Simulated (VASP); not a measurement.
Wanted: the native input for a VASP 6.6.1 run.

```
Task                   : single point
Functional             : PBE
Potentials or basis    : VASP PAW PBE potentials, release 64 (V_sv)
Cutoff                 : 520 eV
k mesh                 : 16 × 16 × 16
Occupations            : fermi-dirac, width 0.05 eV
Spin                   : collinear spin, ferromagnetic start
Starting moments       : [1.5] μB
Dipole correction      : no
Further INCAR settings : ALGO = Normal; EDIFF = 1e-06; NBANDS = 16
```

The structure of V lies in POSCAR:

```
V
1.0
    0.0000000000      1.9106618673      1.9106618673
    1.9106618673      0.0000000000      1.9106618673
    1.9106618673      1.9106618673      0.0000000000
V
1
Direct
    0.0000000000      0.0000000000      0.0000000000
```

This isn't the form of V at room conditions, which is bcc.

These files were run (other wordings do the same):

INCAR

```
SYSTEM = V
  PREC = Accurate
  ENCUT = 520
  EDIFF = 1E-6
  ISMEAR = -1
  SIGMA = 0.05
  LREAL = .False.
  LASPH = .True.
  NELM = 150
  ALGO = Normal
  ISIF = 2
  LWAVE = .False.
  LCHARG = .True.
  ISPIN = 2
  MAGMOM = 1.5
  LORBIT = 11
  LMAXMIX = 4
  GGA = PE
  LELF = .True.
  LVHAR = .True.
  NBANDS = 16
```

KPOINTS

```
Automatic mesh
0
Gamma
  16 16 16
  0 0 0
```

Potentials or basis: VASP PAW PBE potentials, release 64 (V_sv).

Run with:

```console
$ cat potpaw_PBE.64/V_sv/POTCAR > POTCAR
$ mpirun -np 1 vasp_std > vasp.out
```

Results of the run:

The pressure is -0.4 GPa and the net moment is 0.00 μB per cell. The valence electrons inside the program's atomic spheres are V 11.58.

Caveat: the moments typed at the start vanished in this run.

It took 23 s on 1 thread of Intel(R) Xeon(R) 6975P-C (Granite Rapids), on a shared host, peak memory 0.16 GiB.
